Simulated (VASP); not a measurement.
Input of a VASP 6.6.1 run:

Contents of INCAR:

```
PREC     = Accurate       # precision mode
ENCUT    = 520            # plane-wave cutoff, eV
EDIFF    = 1E-6           # SCF threshold, eV
ISMEAR   = -1             # smearing method
SIGMA    = 0.02           # smearing width, eV
LREAL    = False          # projectors in reciprocal space
LASPH    = True           # aspherical terms in the spheres
NELM     = 120            # most SCF steps
ALGO     = Normal         # electronic algorithm
ISIF     = 2              # what is computed and relaxed
LWAVE    = False          # write WAVECAR
LCHARG   = False          # write CHGCAR
LDIPOL   = True         
IDIPOL   = 3            
DIPOL    = 0.5 0.5 0.281
NBANDS   = 20             # bands
GGA_COMPAT= False        
NELMDL   = -8
```

The input KPOINTS:

```
Automatic mesh
0
Gamma
  6 6 1
```

Contents of POSCAR:

```
SnTeO
1.0
    3.3099415818      0.0000000000      0.0000000000
   -1.6549707909      2.8664934949      0.0000000000
    0.0000000000      0.0000000000     32.0067709418
Sn O Te
1 1 1
Direct
    0.0000000000      0.0000000000      0.3049829891
    0.3333333333      0.6666666667      0.3352721427
    0.6666666667      0.3333333333      0.2033163753
```

Potentials or basis: VASP PAW LDA potentials, release 64 (Sn_d, O, Te).

Run with:

```bash
$ cat potpaw_LDA.64/Sn_d/POTCAR potpaw_LDA.64/O/POTCAR potpaw_LDA.64/Te/POTCAR > POTCAR
$ mpirun -np 1 vasp_std > vasp.out
```

Problem. Estimate the band gap on the k mesh.

Solution. Zero (bands 13 and 14 overlap by 2.40 eV).

Problem. What does it give for the largest force?

Solution. 0.158 eV/Å.

Forces in eV/Å, atoms in the order of the input:
```
Sn   0.000  0.000  0.076
O    0.000  0.000 -0.158
Te   0.000  0.000  0.082
```

Caveat: the k points lie up to 0.37 Å⁻¹ apart, too coarse for converged energies and pressures of a metal; spin-orbit coupling is left out, which moves the levels of the heavy elements.

Cost: the LDA single point behind this (3 atoms in its input) took 2.9 min of wall time on one MPI rank of Intel Xeon (Emerald Rapids). The host was shared, so the time is rough.
